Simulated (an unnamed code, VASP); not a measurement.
# Two plane-wave programs on Hf2ScO2

```
CELL_PARAMETERS angstrom
-1.55527 1.55527 7.68992
1.55527 -1.55527 7.68992
1.55527 1.55527 -7.68992
ATOMIC_POSITIONS crystal
Hf 0.34272 0.34272 0.00000
Hf 0.65728 0.65728 0.00000
Sc 0.00000 0.00000 0.00000
O 0.19228 0.19228 0.00000
O 0.80772 0.80772 0.00000
```

Change from the starting cell: built by hand: Tetragonal layered vacancy rock salt (I4/mmm, No. 139).

Alike in both runs: functional PBE; k mesh 7 × 7 × 7; occupations gaussian, width 0.2 eV; no spin polarisation.

The unnamed code relaxed the structure, and its values are those at the end. VASP's run is a single point on that final structure, the one shown.

|  | VASP | unnamed code |
| --- | --- | --- |
| version | VASP 6.6.1 | unnamed code |
| potentials or method | VASP PAW PBE potentials, release 64 (Hf_pv, Sc_sv, O) | scalar-relativistic, plane waves, PAW |
| plane-wave cutoff (eV) | 600 | 420 |
| valence electrons in the cell | 43 | 75 |

VASP gave:

```
gap on the k mesh at the Fermi level (eV) : none
pressure (GPa)                            : -1.5
rms of the force components (eV/Å)        : 0.053
```

Question: Estimate the unnamed code's values.

Answer: gap on the k mesh at the Fermi level (eV): none; pressure (GPa): 0.1; rms of the force components (eV/Å): 0.021.

A gap of «none» marks a metal or a gap that the smearing closes. VASP's potentials hold 43 valence electrons a cell and the unnamed code's 75, so a difference there can come from the potentials and not from the codes.

The k mesh is coarse, so the values compare programs but aren't converged. Spin-orbit coupling is off throughout.

Cost of the runs:

|  | unnamed code | VASP |
| --- | --- | --- |
| wall time | 128 s | not given |
| run on | 1 thread | 1 core |
| processor | AMD EPYC 7R43 (Zen 3) | AMD EPYC 9R45 (Zen 5) |
| launch command | `dft run input.yaml --threads 1 --pin off --max-ram 2560MiB --backend cpu --events-out ev --progress --plain --runs-dir out` | `mpirun -np 1 vasp_std > vasp.out` |

Each run was timed once on a shared host, so it is rough. The unnamed code's time covers its whole relaxation, of 10 steps. The unnamed code was a development build. These times show the scale of the cost.
